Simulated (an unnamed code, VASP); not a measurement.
# P2Rh2W in VASP and in the unnamed code

```
CELL_PARAMETERS angstrom
0.00000 3.59159 0.00000
3.59159 0.00000 0.00000
1.79579 1.79579 -6.00416
ATOMIC_POSITIONS crystal
W 0.00000 0.00000 0.00000
Rh 0.75000 0.25000 0.50000
Rh 0.25000 0.75000 0.50000
P 0.36000 0.36000 0.28000
P 0.64000 0.64000 0.72000
```

Alike in both runs: task single point; functional r2SCAN; k mesh 7 × 7 × 7; occupations gaussian, width 0.0137 eV; no spin polarisation; Hubbard terms Rh d U = 3.86 eV, J = 0.7 eV.

|  | VASP | unnamed code |
| --- | --- | --- |
| version | VASP 6.6.1 | unnamed code |
| potentials or method | VASP PAW PBE potentials, release 64 (W_sv, Rh_sv_GW, P) | PAW plane waves |
| plane-wave cutoff (eV) | 680 | 500 |
| valence electrons in the cell | 58 | 58 |

|  | VASP | unnamed code | unnamed code less VASP |
| --- | --- | --- | --- |
| pressure (GPa) | 6.4 | 7.5 | +1.08 |
| traceless stress, the component that is largest in VASP (GPa) | -12.04 | -12.72 | -0.687 |
| rms of the force components (eV/Å) | 1.628 | 1.683 | +0.0551 |

VASP's potentials were made for PBE, not for r2SCAN. The programs project onto different local orbitals, so the same U acts differently, and such runs can settle in different states. Atom by atom the forces differ by 0.055 eV/Å (rms over components). The unnamed code's warnings: filled band counts differ across k points.

Neither program's run includes spin-orbit coupling.
